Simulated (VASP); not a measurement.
# OsI (F-43m) in VASP: single point with r2SCAN

Aim: the single point of OsI with r2SCAN.

Program: VASP 6.6.1. These are calculated values, not measurements. Logs are shortened: lines on timing, memory, paths and dates and some standing lists are left out, and cuts for length are marked.

### 1 The cell of the first run

It takes space group F-43m (No. 216, cubic). The conventional cell has a = 6.016 Å, b = 6.016 Å, c = 6.016 Å, α = 90.00°, β = 90.00°, γ = 90.00°. Within 3.4 Å of Os (site symmetry -43m) lie 4 I at 2.60 Å. Within 3.4 Å of I (site symmetry -43m) lie 4 Os at 2.60 Å.

### 2 Single point, r2SCAN

Contents of POSCAR:

```
OsI
1.0
    0.0000000000      3.0079790000      3.0079790000
    3.0079790000      0.0000000000      3.0079790000
    3.0079790000      3.0079790000      0.0000000000
Os I
1 1
Direct
    0.2500000000      0.2500000000      0.2500000000
    0.0000000000      0.0000000000      0.0000000000
```

Contents of INCAR.step1:

```
SYSTEM = OsI
ALGO = Normal
EDIFF = 1E-5
ENCUT = 660
GGA = PE
GGA_COMPAT = .False.
ISMEAR = -1
LASPH = .True.
LCHARG = .False.
LREAL = .False.
LWAVE = .True.
NBANDS = 14
NELM = 120
PREC = Accurate
SIGMA = 0.1
```

Contents of INCAR.step2:

```
SYSTEM = OsI
ALGO = Normal
EDIFF = 1E-6
ENCUT = 660
GGA_COMPAT = .False.
ISIF = 2
ISMEAR = -1
ISTART = 1
LASPH = .True.
LCHARG = .False.
LMIXTAU = .True.
LREAL = .False.
LWAVE = .False.
METAGGA = R2SCAN
NBANDS = 14
NELM = 120
PREC = Accurate
SIGMA = 0.1
```

Contents of KPOINTS:

```
k-points
0
Gamma
  10 10 10
  0 0 0
```

Potentials or basis: VASP PAW PBE potentials, release 64 (Os, I).

Launch:

```bash
$ cat potpaw_PBE.64/Os/POTCAR potpaw_PBE.64/I/POTCAR > POTCAR
$ cp INCAR.step1 INCAR
$ mpirun -np 1 vasp_std > vasp.out
$ cp INCAR.step2 INCAR
$ mpirun -np 1 vasp_std > vasp.out
```

OUTCAR:

```text
SYSTEM = OsI
   EDIFF = 1E-6
   ENCUT = 660
   ISIF = 2
   ISMEAR = -1
   ISTART = 1
   LASPH = .True.
   LREAL = .False.
   METAGGA = R2SCAN
   NELM = 120
   PREC = Accurate

 ion  position               nearest neighbor table
   1  0.250  0.250  0.250-   2 2.60   2 2.60   2 2.60   2 2.60
   2  0.000  0.000  0.000-   1 2.60   1 2.60   1 2.60   1 2.60

  LATTYP: Found a face centered cubic cell.
 ALAT       =     6.0159580000

  Lattice vectors:

 A1 = (   0.0000000000,   3.0079790000,   3.0079790000)
 A2 = (   3.0079790000,   0.0000000000,   3.0079790000)
 A3 = (   3.0079790000,   3.0079790000,   0.0000000000)

Analysis of symmetry for initial positions (statically):
=====================================================================
 Subroutine PRICEL returns:
 Original cell was already a primitive cell.

 Routine SETGRP: Setting up the symmetry group for a
 face centered cubic supercell.

 Subroutine GETGRP returns: Found 24 space group operations
 (whereof 24 operations were pure point group operations)
 out of a pool of 48 trial point group operations.

The static configuration has the point symmetry T_d .

Analysis of symmetry for dynamics (positions and initial velocities):
=====================================================================
 Subroutine PRICEL returns:
 Original cell was already a primitive cell.

 Routine SETGRP: Setting up the symmetry group for a
 face centered cubic supercell.

 Subroutine GETGRP returns: Found 24 space group operations
 (whereof 24 operations were pure point group operations)
 out of a pool of 48 trial point group operations.

The dynamic configuration has the point symmetry T_d .

 Subroutine INISYM returns: Found 24 space group operations
 (whereof 24 operations are pure point group operations),
 and found     1 'primitive' translations

----------------------------------------------------------------------------------------

                                     Primitive cell

  volume of cell :      54.4320

  direct lattice vectors                    reciprocal lattice vectors
     0.000000000  3.007979000  3.007979000    -0.166224565  0.166224565  0.166224565
     3.007979000  0.000000000  3.007979000     0.166224565 -0.166224565  0.166224565
     3.007979000  3.007979000  0.000000000     0.166224565  0.166224565 -0.166224565

  length of vectors
     4.253924697  4.253924697  4.253924697     0.287909392  0.287909392  0.287909392

  position of ions in fractional coordinates (direct lattice)
     0.250000000  0.250000000  0.250000000
     0.000000000  0.000000000  0.000000000

  ion indices of the primitive-cell ions
   primitive index   ion index
                 1           1
                 2           2

----------------------------------------------------------------------------------------

 KPOINTS: k-points

Automatic generation of k-mesh.
 Grid dimensions read from file:
 generate k-points for:   10   10   10

 Generating k-lattice:

  Cartesian coordinates                     Fractional coordinates (reciprocal lattice)
    -0.016622456  0.016622456  0.016622456     0.100000000  0.000000000  0.000000000
     0.016622456 -0.016622456  0.016622456     0.000000000  0.100000000  0.000000000
     0.016622456  0.016622456 -0.016622456     0.000000000  0.000000000  0.100000000

  Length of vectors
     0.028790939  0.028790939  0.028790939

  Shift w.r.t. Gamma in fractional coordinates (k-lattice)
     0.000000000  0.000000000  0.000000000

 Subroutine IBZKPT returns following result:
 ===========================================

 Found     47 irreducible k-points:

 Following reciprocal coordinates:
            Coordinates               Weight
  0.000000  0.000000  0.000000      1.000000
  0.100000  0.000000  0.000000      8.000000
  0.200000  0.000000  0.000000      8.000000
  0.300000  0.000000  0.000000      8.000000
  0.400000  0.000000  0.000000      8.000000
  0.500000  0.000000  0.000000      4.000000
[... 16 lines left out ...]
  0.300000  0.300000  0.000000      6.000000
  0.400000  0.300000  0.000000     24.000000
 [... further k-points ...]
   k-points           NKPTS =     47   k-points in BZ     NKDIM =     47   number of bands    NBANDS=     14
   number of dos      NEDOS =    301   number of ions     NIONS =      2
   total plane-waves  NPLWV =  46656
   dimension x,y,z NGX =    36 NGY =   36 NGZ =   36
   dimension x,y,z NGXF=    72 NGYF=   72 NGZF=   72
   ions per type =               1   1
   NGX,Y,Z   is equivalent  to a cutoff of  14.07, 14.07, 14.07 a.u.
   NGXF,Y,Z  is equivalent  to a cutoff of  28.14, 28.14, 28.14 a.u.
 SYSTEM =  OsI
   PREC   = accura    normal or accurate (medium, high low for compatibility)
   ISTART =      1    job   : 0-new  1-cont  2-samecut
   ICHARG =      0    charge: 1-file 2-atom 10-const
   ISPIN  =      1    spin polarized calculation?
   LNONCOLLINEAR =      F non collinear calculations
   LSORBIT =      F    spin-orbit coupling
   LASPH  =      T    aspherical Exc in radial PAW
   ENCUT  =  660.0 eV  48.51 Ry    6.96 a.u.   8.91  8.91  8.91*2*pi/ulx,y,z
   NELM   =    120;   NELMIN=  2; NELMDL=  0     # of ELM steps
   EDIFF  = 0.1E-05   stopping-criterion for ELM
   LREAL  =      F    real-space projection
   EDIFFG = 0.1E-04   stopping-criterion for IOM
   NSW    =      0    number of steps for IOM
   IBRION =     -1    ionic relax: 0-MD 1-quasi-New 2-CG
   NFREE  =      0    steps in history (QN), initial steepest desc. (CG)
   ISIF   =      2    stress and relaxation
   ISYM   =      2    0-nonsym 1-usesym 2-fastsym
   POTIM  = 0.5000    time-step for ionic-motion
   TEBEG  =    0.0;   TEEND  =   0.0 temperature during run
   PSTRESS=    0.0 pullay stress
   NELECT =      15.0000    total number of electrons
   NUPDOWN=      -1.0000    fix difference up-down
   EMIN   =  10.00;   EMAX   =-10.00  energy-range for DOS
   EFERMI =   0.00;   METHOD = LEGACY
   ISMEAR =    -1;   SIGMA  =   0.10  broadening in eV -4-tet -1-fermi 0-gaus
   EFERMI_NEDOS =   21; number of points for ismear=-14 and -15
   IALGO  =     38    algorithm
   IMIX   =      4    mixing-type and parameters
     AMIX     =   0.40;   BMIX     =  1.00
     AMIX_MAG =   1.60;   BMIX_MAG =  1.00
  volume/ion in A,a.u.               =      27.22       183.66
  Fermi-wavevector in a.u.,A,eV,Ry     =   1.065337  2.013196 15.441844  1.134943
  Thomas-Fermi vector in A             =   2.200886
   LORBIT       =      0    0 simple, 1 ext, 2 COOP (PROOUT), +10 PAW based schemes
   METAGGA = R2SCAN    functional components
   LHFCALC =     F    Hartree Fock is set to
   AEXX    =    0.0000 exact exchange contribution
   IVDW    =     0    specifies the selected vdW correction
   LEPSILON=     F    determine dielectric tensor
   LRPA    =     F    only Hartree local field effects (RPA)
 non-spin polarized calculation
  energy-cutoff  :      660.00
  volume of cell :       54.43
 maximum number of plane-waves:      2120
   NGX = 17   NGY = 17   NGZ = 17

 number of electron      15.0000000 magnetization

 Free energy of the ion-electron system (eV)
  ---------------------------------------------------
  ext. energy  EPLUGINS =         0.00000000
  ---------------------------------------------------
  free energy    TOTEN  =       -74.25423765 eV

  energy without entropy =      -74.17615202  energy(sigma->0) =      -74.21519483

 E-fermi :   6.0220     XC(G=0): -10.5454

 val. band max:        6.0207103373   @ k =  -0.4000   0.2000   0.0000
 cond. band min:       6.0315004673   @ k =  -0.3000   0.2000   0.0000
 fundamental gap:      0.0107901299
 Fermi energy:         6.0219699032

 k-point     1 :       0.0000    0.0000    0.0000
  band No.  band energies     occupation
      1     -10.3800      2.00000
      2      -0.1023      2.00000
      3      -0.1023      2.00000
      4      -0.1023      2.00000
      5       4.1809      2.00000
      6       4.1809      2.00000
      7       6.5018      0.01636
      8       8.5305      0.00000
      9       8.5305      0.00000
     10       8.5305      0.00000
     11      11.2361      0.00000
     12      11.2361      0.00000
     13      11.2361      0.00000
     14      14.8647      0.00000

 k-point     2 :       0.1000    0.0000    0.0000
  band No.  band energies     occupation
      1     -10.3251      2.00000
      2      -0.2527      2.00000
      3      -0.0750      2.00000
      4      -0.0750      2.00000
      5       4.1572      2.00000
      6       4.1572      2.00000
      7       6.7128      0.00200
      8       8.1028      0.00000
      9       8.3876      0.00000
     10       8.3876      0.00000
     11      11.0612      0.00000
     12      11.4030      0.00000
     13      11.4030      0.00000
     14      15.4564      0.00000

 k-point     3 :       0.2000    0.0000    0.0000
  band No.  band energies     occupation
      1     -10.1769      2.00000
      2      -0.6025      2.00000
      3      -0.0066      2.00000
      4      -0.0066      2.00000
      5       4.1285      2.00000
      6       4.1285      2.00000
      7       6.5627      0.00892
      8       7.7427      0.00000
      9       7.9853      0.00000
     10       7.9853      0.00000
     11      11.0895      0.00000
     12      11.8267      0.00000
     13      11.8267      0.00000
     14      15.5736      0.00000

 k-point     4 :       0.3000    0.0000    0.0000
  band No.  band energies     occupation
      1      -9.9841      2.00000
      2      -0.9725      2.00000
      3       0.0707      2.00000
      4       0.0707      2.00000
      5       4.1722      2.00000
      6       4.1722      2.00000
      7       5.5570      1.98105
      8       7.4264      0.00000
      9       7.4264      0.00000
     10       8.0834      0.00000
     11      11.7557      0.00000
     12      12.3006      0.00000
     13      12.3006      0.00000
     14      15.2968      0.00000

 k-point     5 :       0.4000    0.0000    0.0000
  band No.  band energies     occupation
      1      -9.8193      2.00000
      2      -1.2367      2.00000
      3       0.1261      2.00000
      4       0.1261      2.00000
      5       4.2993      2.00000
      6       4.2993      2.00000
      7       4.7767      1.99999
      8       6.9005      0.00031
      9       6.9005      0.00031
     10       8.2254      0.00000
     11      12.6198      0.00000
[... 276 lines left out ...]
 k-point    22 :      -0.2000    0.2000    0.0000
  band No.  band energies     occupation
      1      -9.9173      2.00000
      2      -0.9272      2.00000
      3      -0.0936      2.00000
      4       0.1170      2.00000
      5       3.9565      2.00000
      6       4.3452      2.00000
      7       5.4299      1.99465
      8       6.3890      0.04967
      9       7.7082      0.00000
     10       9.0158      0.00000
     11      11.2507      0.00000
     12      12.2125      0.00000
     13      12.2609      0.00000
     14      15.7433      0.00000

 k-point    23 :       0.3000    0.3000    0.0000
  band No.  band energies     occupation
      1      -9.8487      2.00000
      2      -1.2353      2.00000
      3       0.2366      2.00000
      4       0.2366      2.00000
      5       3.5807      2.00000
      6       4.5027      2.00000
      7       5.9453      1.36569
      8       6.2071      0.27145
      9       6.2071      0.27145
     10       9.4654      0.00000
     11      10.2510      0.00000
     12      13.9574      0.00000
     13      13.9574      0.00000
     14      14.1785      0.00000

 k-point    24 :       0.4000    0.3000    0.0000
  band No.  band energies     occupation
      1      -9.7167      2.00000
      2      -1.3783      2.00000
      3       0.2388      2.00000
      4       0.3207      2.00000
      5       3.6155      2.00000
      6       4.5587      2.00000
      7       5.0171      1.99991
      8       5.8694      1.64266
      9       6.0885      0.67903
     10       9.9953      0.00000
     11      10.4754      0.00000
     12      13.5677      0.00000
     13      14.3662      0.00000
     14      15.4604      0.00000

 [... further k-points ...]
[... 5 lines left out ...]
  --------------------------------------------------------------------------------------
  -------------------------------------------------------------------------------------
  Total       -1.9991907     -1.9991907     -1.9991907      0.0000000      0.0000000      0.0000000
  in kB      -58.8451149    -58.8451149    -58.8451149      0.0000000      0.0000000      0.0000000
  external PRESSURE =     -58.8451149 kB  Pullay stress =       0.0000000 kB

 VOLUME and BASIS-vectors are now :
 -----------------------------------------------------------------------------
  energy-cutoff  :      660.00
  volume of cell :       54.43
      direct lattice vectors                 reciprocal lattice vectors
     0.000000000  3.007979000  3.007979000    -0.166224565  0.166224565  0.166224565
     3.007979000  0.000000000  3.007979000     0.166224565 -0.166224565  0.166224565
     3.007979000  3.007979000  0.000000000     0.166224565  0.166224565 -0.166224565

 POSITION                                       TOTAL-FORCE (eV/Angst)
 -----------------------------------------------------------------------------------
      1.50399      1.50399      1.50399         0.000000      0.000000      0.000000
      0.00000      0.00000      0.00000        -0.000000     -0.000000     -0.000000
 -----------------------------------------------------------------------------------
    total drift:                               -0.000000     -0.000000     -0.000000

  FREE ENERGIE OF THE ION-ELECTRON SYSTEM (eV)
  ---------------------------------------------------
  free  energy   TOTEN  =       -74.2542376517 eV

  energy  without entropy=      -74.1761520169  energy(sigma->0) =      -74.21519483
```

Wall time 2.6 min (1 thread of Intel Xeon 8481C, shared host); peak memory 0.25 GiB.

Results:

- Free energy: -74.2542 eV
- Pressure: -5.9 GPa
- Band gap on the k mesh: zero (an odd number of electrons rules out a gap without spin polarisation)

Caveat: the cell stands under tension; the PAW data sets were made with another functional, which shifts forces and pressure a little; spin-orbit coupling is left out, which moves the levels of the heavy elements; an odd number of electrons without spin polarisation forces a metal; a magnetic or distorted state may lie lower.
